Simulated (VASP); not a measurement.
# TaN (Fm-3m) in VASP: single point with LDA

Aim: the single point of TaN with LDA.

Program: VASP 6.6.1. These are calculated values, not measurements. Logs are shortened: lines on timing, memory, paths and dates and some standing lists are left out, and cuts for length are marked.

### 1 The cell of the first run

It takes space group Fm-3m (No. 225, cubic). Conventional cell: a = 4.348 Å, b = 4.348 Å, c = 4.348 Å, α = 90.00°, β = 90.00°, γ = 90.00°. Within 2.9 Å of Ta (site symmetry m-3m) lie 6 N at 2.17 Å. N (site symmetry m-3m) has 6 Ta at 2.17 Å within 2.9 Å.

### 2 Single point, LDA

INCAR

```
SYSTEM = TaN
  PREC = Accurate
  ENCUT = 600
  EDIFF = 1E-6
  ISMEAR = 0
  SIGMA = 0.1
  LREAL = .FALSE.
  LASPH = .TRUE.
  NELM = 120
  ALGO = Normal
  ISIF = 2
  LWAVE = .FALSE.
  LCHARG = .TRUE.
  LELF = .TRUE.
  LVHAR = .TRUE.
  NBANDS = 15
  GGA_COMPAT = .FALSE.
```

KPOINTS

```
regular mesh
0
G
  16 16 16
  0 0 0
```

POSCAR

```
TaN
1.0
    0.0000000000      2.1738402916      2.1738402916
    2.1738402916      0.0000000000      2.1738402916
    2.1738402916      2.1738402916      0.0000000000
Ta N
1 1
Direct
    0.0000000000      0.0000000000      0.0000000000
    0.5000000000      0.5000000000      0.5000000000
```

Potentials or basis: VASP PAW LDA potentials, release 64 (Ta_pv, N).

Launch:

```sh
$ cat potpaw_LDA.64/Ta_pv/POTCAR potpaw_LDA.64/N/POTCAR > POTCAR
$ mpirun -np 1 vasp_std > vasp.out
```

OUTCAR:

```text
SYSTEM = TaN
   PREC = Accurate
   ENCUT = 600
   EDIFF = 1E-6
   ISMEAR = 0
   LREAL = .FALSE.
   LASPH = .TRUE.
   NELM = 120
   ISIF = 2

 ion  position               nearest neighbor table
   1  0.000  0.000  0.000-   2 2.17   2 2.17   2 2.17   2 2.17   2 2.17   2 2.17
   2  0.500  0.500  0.500-   1 2.17   1 2.17   1 2.17   1 2.17   1 2.17   1 2.17

  LATTYP: Found a face centered cubic cell.
 ALAT       =     4.3476805832

  Lattice vectors:

 A1 = (   0.0000000000,   2.1738402916,   2.1738402916)
 A2 = (   2.1738402916,   0.0000000000,   2.1738402916)
 A3 = (   2.1738402916,   2.1738402916,   0.0000000000)

Analysis of symmetry for initial positions (statically):
=====================================================================
 Subroutine PRICEL returns:
 Original cell was already a primitive cell.

 Routine SETGRP: Setting up the symmetry group for a
 face centered cubic supercell.

 Subroutine GETGRP returns: Found 48 space group operations
 (whereof 48 operations were pure point group operations)
 out of a pool of 48 trial point group operations.

The static configuration has the point symmetry O_h .

Analysis of symmetry for dynamics (positions and initial velocities):
=====================================================================
 Subroutine PRICEL returns:
 Original cell was already a primitive cell.

 Routine SETGRP: Setting up the symmetry group for a
 face centered cubic supercell.

 Subroutine GETGRP returns: Found 48 space group operations
 (whereof 48 operations were pure point group operations)
 out of a pool of 48 trial point group operations.

The dynamic configuration has the point symmetry O_h .

 Subroutine INISYM returns: Found 48 space group operations
 (whereof 48 operations are pure point group operations),
 and found     1 'primitive' translations

----------------------------------------------------------------------------------------

                                     Primitive cell

  volume of cell :      20.5453

  direct lattice vectors                    reciprocal lattice vectors
     0.000000000  2.173840292  2.173840292    -0.230007697  0.230007697  0.230007697
     2.173840292  0.000000000  2.173840292     0.230007697 -0.230007697  0.230007697
     2.173840292  2.173840292  0.000000000     0.230007697  0.230007697 -0.230007697

  length of vectors
     3.074274423  3.074274423  3.074274423     0.398385018  0.398385018  0.398385018

  position of ions in fractional coordinates (direct lattice)
     0.000000000  0.000000000  0.000000000
     0.500000000  0.500000000  0.500000000

  ion indices of the primitive-cell ions
   primitive index   ion index
                 1           1
                 2           2

----------------------------------------------------------------------------------------

 KPOINTS: regular mesh

Automatic generation of k-mesh.
 Grid dimensions read from file:
 generate k-points for:   16   16   16

 Generating k-lattice:

  Cartesian coordinates                     Fractional coordinates (reciprocal lattice)
    -0.014375481  0.014375481  0.014375481     0.062500000  0.000000000  0.000000000
     0.014375481 -0.014375481  0.014375481     0.000000000  0.062500000  0.000000000
     0.014375481  0.014375481 -0.014375481     0.000000000  0.000000000  0.062500000

  Length of vectors
     0.024899064  0.024899064  0.024899064

  Shift w.r.t. Gamma in fractional coordinates (k-lattice)
     0.000000000  0.000000000  0.000000000

 Subroutine IBZKPT returns following result:
 ===========================================

 Found    145 irreducible k-points:

 Following reciprocal coordinates:
            Coordinates               Weight
  0.000000  0.000000  0.000000      1.000000
  0.062500  0.000000  0.000000      8.000000
  0.125000  0.000000  0.000000      8.000000
  0.187500  0.000000  0.000000      8.000000
  0.250000  0.000000  0.000000      8.000000
  0.312500  0.000000  0.000000      8.000000
[... 16 lines left out ...]
 -0.125000  0.062500  0.000000     24.000000
 -0.062500  0.062500  0.000000     12.000000
 [... further k-points ...]
   k-points           NKPTS =    145   k-points in BZ     NKDIM =    145   number of bands    NBANDS=     15
   number of dos      NEDOS =    301   number of ions     NIONS =      2
   total plane-waves  NPLWV =  21952
   dimension x,y,z NGX =    28 NGY =   28 NGZ =   28
   dimension x,y,z NGXF=    56 NGYF=   56 NGZF=   56
   ions per type =               1   1
   NGX,Y,Z   is equivalent  to a cutoff of  15.14, 15.14, 15.14 a.u.
   NGXF,Y,Z  is equivalent  to a cutoff of  30.28, 30.28, 30.28 a.u.
 SYSTEM =  TaN
   PREC   = accura    normal or accurate (medium, high low for compatibility)
   ISTART =      0    job   : 0-new  1-cont  2-samecut
   ICHARG =      2    charge: 1-file 2-atom 10-const
   ISPIN  =      1    spin polarized calculation?
   LNONCOLLINEAR =      F non collinear calculations
   LSORBIT =      F    spin-orbit coupling
   LASPH  =      T    aspherical Exc in radial PAW
   ENCUT  =  600.0 eV  44.10 Ry    6.64 a.u.   6.14  6.14  6.14*2*pi/ulx,y,z
   NELM   =    120;   NELMIN=  2; NELMDL= -5     # of ELM steps
   EDIFF  = 0.1E-05   stopping-criterion for ELM
   LREAL  =      F    real-space projection
   EDIFFG = 0.1E-04   stopping-criterion for IOM
   NSW    =      0    number of steps for IOM
   IBRION =     -1    ionic relax: 0-MD 1-quasi-New 2-CG
   NFREE  =      0    steps in history (QN), initial steepest desc. (CG)
   ISIF   =      2    stress and relaxation
   ISYM   =      2    0-nonsym 1-usesym 2-fastsym
   POTIM  = 0.5000    time-step for ionic-motion
   TEBEG  =    0.0;   TEEND  =   0.0 temperature during run
   PSTRESS=    0.0 pullay stress
   NELECT =      16.0000    total number of electrons
   NUPDOWN=      -1.0000    fix difference up-down
   EMIN   =  10.00;   EMAX   =-10.00  energy-range for DOS
   EFERMI =   0.00;   METHOD = LEGACY
   ISMEAR =     0;   SIGMA  =   0.10  broadening in eV -4-tet -1-fermi 0-gaus
   EFERMI_NEDOS =   21; number of points for ismear=-14 and -15
   IALGO  =     38    algorithm
   IMIX   =      4    mixing-type and parameters
     AMIX     =   0.40;   BMIX     =  1.00
     AMIX_MAG =   1.60;   BMIX_MAG =  1.00
  volume/ion in A,a.u.               =      10.27        69.32
  Fermi-wavevector in a.u.,A,eV,Ry     =   1.506181  2.846270 30.865925  2.268581
  Thomas-Fermi vector in A             =   2.616932
   LORBIT       =      0    0 simple, 1 ext, 2 COOP (PROOUT), +10 PAW based schemes
   GGA     = CA    functional components
   LHFCALC =     F    Hartree Fock is set to
   AEXX    =    0.0000 exact exchange contribution
   IVDW    =     0    specifies the selected vdW correction
   LEPSILON=     F    determine dielectric tensor
   LRPA    =     F    only Hartree local field effects (RPA)
 non-spin polarized calculation
 Gauss-broadening in eV      SIGMA  =   0.10
  energy-cutoff  :      600.00
  volume of cell :       20.55
 maximum number of plane-waves:       701
 NGX is ok and might be reduce to    28

 number of electron      16.0000001 magnetization

 Free energy of the ion-electron system (eV)
  ---------------------------------------------------
  ext. energy  EPLUGINS =         0.00000000
  ---------------------------------------------------
  free energy    TOTEN  =       -24.14802379 eV

  energy without entropy =      -24.14251614  energy(sigma->0) =      -24.14526997

 E-fermi :   9.7892     XC(G=0): -13.8488

 val. band max:        9.7769444731   @ k =  -0.3125   0.3750   0.1875
 cond. band min:       9.7954444868   @ k =  -0.3125   0.3125   0.1250
 fundamental gap:      0.0185000137
 Fermi energy:         9.7891946025

 k-point     1 :       0.0000    0.0000    0.0000
  band No.  band energies     occupation
      1     -25.6960      2.00000
      2     -25.6960      2.00000
      3     -25.6960      2.00000
      4      -9.0928      2.00000
      5       5.9315      2.00000
      6       5.9315      2.00000
      7       5.9315      2.00000
      8       7.5681      2.00000
      9       7.5681      2.00000
     10       7.5681      2.00000
     11       9.8032      0.84332
     12       9.8032      0.84332
     13      11.8321      0.00000
     14      19.2955      0.00000
     15      21.2772      0.00000

 k-point     2 :       0.0625    0.0000    0.0000
  band No.  band energies     occupation
      1     -25.7372      2.00000
      2     -25.6996      2.00000
      3     -25.6996      2.00000
      4      -8.9887      2.00000
      5       5.4058      2.00000
      6       5.5629      2.00000
      7       5.5629      2.00000
      8       7.7353      2.00000
      9       7.7353      2.00000
     10       7.8206      2.00000
     11      10.2240      0.00000
     12      10.2240      0.00000
     13      12.1092      0.00000
     14      19.6036      0.00000
     15      21.2772      0.00000

 k-point     3 :       0.1250    0.0000    0.0000
  band No.  band energies     occupation
      1     -25.8529      2.00000
      2     -25.7100      2.00000
      3     -25.7100      2.00000
      4      -8.6884      2.00000
      5       4.3517      2.00000
      6       4.8133      2.00000
      7       4.8133      2.00000
      8       8.1189      2.00000
      9       8.1189      2.00000
     10       8.1939      2.00000
     11      11.2357      0.00000
     12      11.2357      0.00000
     13      12.8232      0.00000
     14      20.4595      0.00000
     15      21.2770      0.00000
[... 343 lines left out ...]
 k-point    23 :      -0.1250    0.0625    0.0000
  band No.  band energies     occupation
      1     -25.9199      2.00000
      2     -25.7464      2.00000
      3     -25.7047      2.00000
      4      -8.4730      2.00000
      5       3.6798      2.00000
      6       4.2294      2.00000
      7       4.7398      2.00000
      8       8.0588      2.00000
      9       8.3179      2.00000
     10       8.9226      2.00000
     11      10.9423      0.00000
     12      12.3902      0.00000
     13      13.4461      0.00000
     14      21.0628      0.00000
     15      21.2769      0.00000

 k-point    24 :      -0.0625    0.0625    0.0000
  band No.  band energies     occupation
      1     -25.7942      2.00000
      2     -25.7217      2.00000
      3     -25.6982      2.00000
      4      -8.8213      2.00000
      5       4.6916      2.00000
      6       4.9791      2.00000
      7       5.3459      2.00000
      8       7.7499      2.00000
      9       8.0000      2.00000
     10       8.3141      2.00000
     11      10.2826      0.00000
     12      11.1652      0.00000
     13      12.5893      0.00000
     14      20.0936      0.00000
     15      21.2771      0.00000

 [... further k-points ...]
[... 5 lines left out ...]
  --------------------------------------------------------------------------------------
  -------------------------------------------------------------------------------------
  Total        0.2845208      0.2845208      0.2845208      0.0000000      0.0000000      0.0000000
  in kB       22.1876693     22.1876693     22.1876693      0.0000000      0.0000000      0.0000000
  external PRESSURE =      22.1876693 kB  Pullay stress =       0.0000000 kB

 VOLUME and BASIS-vectors are now :
 -----------------------------------------------------------------------------
  energy-cutoff  :      600.00
  volume of cell :       20.55
      direct lattice vectors                 reciprocal lattice vectors
     0.000000000  2.173840292  2.173840292    -0.230007697  0.230007697  0.230007697
     2.173840292  0.000000000  2.173840292     0.230007697 -0.230007697  0.230007697
     2.173840292  2.173840292  0.000000000     0.230007697  0.230007697 -0.230007697

 POSITION                                       TOTAL-FORCE (eV/Angst)
 -----------------------------------------------------------------------------------
      0.00000      0.00000      0.00000        -0.000000      0.000000      0.000000
      2.17384      2.17384      2.17384         0.000000     -0.000000     -0.000000
 -----------------------------------------------------------------------------------
    total drift:                                0.000000      0.000000      0.000000

  FREE ENERGIE OF THE ION-ELECTRON SYSTEM (eV)
  ---------------------------------------------------
  free  energy   TOTEN  =       -24.1480237899 eV

  energy  without entropy=      -24.1425161427  energy(sigma->0) =      -24.14526997
```

Wall time 56 s (1 thread of Intel Xeon 8481C, shared host); peak memory 0.19 GiB.

What came out:

| Item | Value |
| --- | --- |
| Free energy | -24.1480 eV |
| Pressure | 2.2 GPa |
| Band gap on the k mesh | zero (bands 8 and 9 overlap by 4.22 eV) |

Caveat: spin-orbit coupling is left out, which moves the levels of the heavy elements.
